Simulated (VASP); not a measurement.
Runs of VASP 6.6.1 on Ir. The structure is that of space group Fm-3m (No. 225), or close to it. The cells are those of the table. 

```csv
task,level,spin,cell,k mesh,cutoff (eV),grid for exact exchange (PRECFOCK),share of exact exchange,gap on the mesh (eV),pressure (GPa)
single point,PBE0,"non-collinear, zero start, SOC","a = 2.709 Å, angles 60.0°, 1 atom",5 × 5 × 5,520,Normal,0.25,-,7.7
relaxation of cell and atoms,PBEsol,off,"relaxed to 10 GPa from a = 2.709 Å, angles 60.0°, 1 atom",12 × 12 × 12,600,-,-,none,9.9
single point,PBE,off,"a = 2.709, b = 2.655, c = 2.655 Å, angles 61.3, 59.3, 59.3°, 1 atom",12 × 12 × 12,500,-,-,none,(a)
relaxation of cell and atoms,PBEsol,off,"relaxed to 30 GPa from a = 2.709 Å, angles 60.0°, 1 atom",12 × 12 × 12,600,-,-,none,30.0
single point,HF,off,"a = 2.705 Å, angles 60.0°, 1 atom",6 × 6 × 6,520,Normal,1,none,15.6
single point,PBEsol-based global hybrid with 25 % exact exchange,off,"a = 2.688 Å, angles 60.0°, 1 atom",6 × 6 × 6,520,Normal,0.25,none,2.9
single point,PBEsol,off,"a = 2.709 Å, angles 60.0°, 1 atom",9 × 9 × 9,520,-,-,none,(b)
relaxation of cell and atoms,PBEsol,off,"relaxed from a = 2.709 Å, angles 60.0°, 1 atom",12 × 12 × 12,600,-,-,none,0.0
```

Alike in all rows: potentials or basis VASP PAW PBE potentials, release 64 (Ir); smearing fermi-dirac 0.05 eV.

Question: Fill in the values left out.

Answer: (a) 30.7; (b) 0.2.

Caveats: some runs use coarse meshes; the PAW data sets were made with another functional, which shifts forces and pressure a little (at least some runs); spin-orbit coupling is left out, which moves the levels of the heavy elements (at least some runs); the cell is relaxed towards a set pressure, so the run minimises the enthalpy, not the energy (at least some runs); a moment this small can come from the mesh or the smearing (at least some runs); the stress differs along the axes, from 25 to 43 GPa (at least some runs).

A k mesh can miss the band edges, and rows without SOC leave out spin-orbit coupling on Ir.

A gap of «none» marks levels without a gap at the run's occupations.

Run times: 8 timed runs behind this took 2.9 s to 43 min of wall time each (median 18 s), on one MPI rank of various AMD EPYC and Intel Xeon processors. For example: PBEsol single point, 2.9 s; PBE single point, 12 s; PBEsol cell relaxation (3 runs), 12 to 20 s each; PBE0 single point with spin-orbit coupling, 43 min; HF single point, 43 min. Launch command of the longest: `mpirun -np 1 vasp_std > vasp.out`. This isn't a like-for-like benchmark. The hosts were shared with other jobs.
